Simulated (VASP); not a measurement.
Set up this calculation in VASP 6.6.1, as the native input.

```
Task                   : relaxation of cell and atoms
Functional             : PBE
Potentials or basis    : VASP PAW PBE potentials, release 64 (Hf_pv, H, F)
Cutoff                 : 600 eV
k mesh                 : 12 × 12 × 12
Occupations            : gaussian, width 0.1 eV
Spin                   : no spin polarisation
Dipole correction      : no
Further INCAR settings : ALGO = Normal; EDIFF = 1e-07; IBRION = 2; EDIFFG = -0.01; NSW = 100; ISIF = 3
```

The structure of HfH2F2 lies in POSCAR:

```
HfH2F2
1.0
   -2.2087966905      2.2087966905      3.0182871327
    2.2087966905     -2.2087966905      3.0182871327
    2.2087966905      2.2087966905     -3.0182871327
Hf H F
1 2 2
Direct
    0.0000000000      0.0000000000      0.0000000000
    0.7500000000      0.2500000000      0.5000000000
    0.2500000000      0.7500000000      0.5000000000
    0.3180949153      0.3180949153      0.0000000000
    0.6819050847      0.6819050847      0.0000000000
```

The cell was generated, and may not be a known phase.

These files were run (other wordings do the same):

INCAR

```
ALGO     = Normal         # electronic algorithm
EDIFF    = 1E-7           # SCF threshold, eV
EDIFFG   = -0.01          # ionic threshold
ENCUT    = 600            # plane-wave cutoff, eV
GGA      = PE             # functional
IBRION   = 2              # ionic algorithm
ISIF     = 3              # what is computed and relaxed
ISMEAR   = 0              # smearing method
LASPH    = True           # aspherical terms in the spheres
LCHARG   = False          # write CHGCAR
LREAL    = False          # projectors in reciprocal space
LWAVE    = False          # write WAVECAR
NELM     = 100            # most SCF steps
NSW      = 100            # ionic steps
PREC     = Accurate       # precision mode
SIGMA    = 0.1            # smearing width, eV
```

KPOINTS

```
k-points
0
Gamma
  12 12 12
```

Potentials or basis: VASP PAW PBE potentials, release 64 (Hf_pv, H, F).

Run with:

```console
$ cat potpaw_PBE.64/Hf_pv/POTCAR potpaw_PBE.64/H/POTCAR potpaw_PBE.64/F/POTCAR > POTCAR
$ mpirun -np 1 vasp_std > vasp.out
```

Results of the run:

```yaml
Relaxed_volume: 11.74 Å³/atom
Relaxed_cell: a = 4.338 Å, b = 4.338 Å, c = 4.338 Å, α = 118.79°, β = 118.79°, γ = 92.10°
Space_group_after_relaxing_to_0.1_Å: I4/mmm (No. 139)
Energy_gained_by_relaxing: 0.4 meV/atom
Ionic_steps: 3
Pressure_after_relaxing: 0.0 GPa
Band_gap_on_the_k_mesh: zero (bands 13 and 14 overlap by 0.74 eV)
```

Caveat: spin-orbit coupling is left out, which moves the levels of the heavy elements.

Run time: 11 min on 1 thread of Intel Xeon 8259CL, on a shared host, peak memory 0.37 GiB.
